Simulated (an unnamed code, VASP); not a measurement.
## Two plane-wave programs on C

```
CELL_PARAMETERS angstrom
2.86770 1.65566 4.89057
-2.86770 1.65566 4.89057
0.00000 -3.31133 4.89057
ATOMIC_POSITIONS crystal
C 0.01019 0.65361 0.01019
C 0.01019 0.01019 0.65361
C 0.65361 0.01019 0.01019
C 0.98981 0.34639 0.98981
C 0.34639 0.98981 0.98981
C 0.98981 0.98981 0.34639
C 0.22118 0.63060 0.22118
C 0.22118 0.22118 0.63060
C 0.63060 0.22118 0.22118
C 0.77882 0.36940 0.77882
C 0.36940 0.77882 0.77882
C 0.77882 0.77882 0.36940
```

Alike in both runs: task single point; functional r2SCAN; k mesh 6 × 6 × 6; occupations gaussian, width 0.1 eV; no spin polarisation.

```csv
,VASP,unnamed code
version,VASP 6.6.1,unnamed code
potentials or method,"VASP PAW PBE potentials, release 64 (C)","scalar-relativistic, plane waves, PAW"
plane-wave cutoff (eV),520,500
valence electrons in the cell,48,48
```

|  | VASP | unnamed code | unnamed code less VASP |
| --- | --- | --- | --- |
| gap on the k mesh at the Fermi level (eV) | none | none | - |
| pressure (GPa) | -26.8 | -26.8 | -0.04 |
| traceless stress, the component that is largest in VASP (GPa) | 0.96 | 0.92 | -0.040 |
| rms of the force components (eV/Å) | 0.844 | 0.841 | -0.0027 |

VASP's potentials were made for PBE, not for r2SCAN. Atom by atom the forces differ by 0.004 eV/Å (rms over components). A gap of «none» marks a metal or a gap that the smearing closes.
